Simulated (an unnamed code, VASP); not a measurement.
## Two plane-wave programs on CoPtO2

```
Co Pt O
1.0
     1.42701    0.82389    5.96974
    -1.42701    0.82389    5.96974
     0.00000   -1.64777    5.96974
Co Pt O
1 1 2
Direct
  0.50000 0.50000 0.50000
  0.00000 0.00000 0.00000
  0.88766 0.88766 0.88766
  0.11234 0.11234 0.11234
```

Alike in both runs: task single point; functional PBE; k mesh 14 × 14 × 14; occupations gaussian, width 0.05 eV; no spin polarisation.

|  | VASP | unnamed code |
| --- | --- | --- |
| version | VASP 6.6.1 | unnamed code |
| potentials or method | VASP PAW PBE potentials, release 64 (Co_sv, Pt_sv_GW, O) | scalar-relativistic, plane waves, PAW |
| plane-wave cutoff (eV) | 700 | 420 |
| valence electrons in the cell | 47 | 47 |

```tsv
	VASP	unnamed code	unnamed code less VASP
gap on the k mesh at the Fermi level (eV)	none	none	-
pressure (GPa)	-0.8	0.0	+0.84
traceless stress, the component that is largest in VASP (GPa)	0.21	-0.01	-0.217
rms of the force components (eV/Å)	0.008	0.000	-0.0079
```

Atom by atom the forces differ by 0.008 eV/Å (rms over components). A gap of «none» marks a metal or a gap that the smearing closes.

Neither program's run includes spin-orbit coupling.

Run times:

|  | VASP | unnamed code |
| --- | --- | --- |
| wall time | not given | 31 s |
| run on | 1 core | 4 threads |
| processor | AMD EPYC 9R45 (Zen 5) | Arm Neoverse V1 |
| launch command | `mpirun -np 1 vasp_std > vasp.out` | `dft run input.yaml --threads 4 --pin off --max-ram 10240MiB --backend cpu --events-out ev --progress --plain --runs-dir out` |

Each run was timed once on a host shared with other jobs, which can slow it. A time includes anything else that the run computed. The unnamed code was a development build. These times show the scale of the cost.
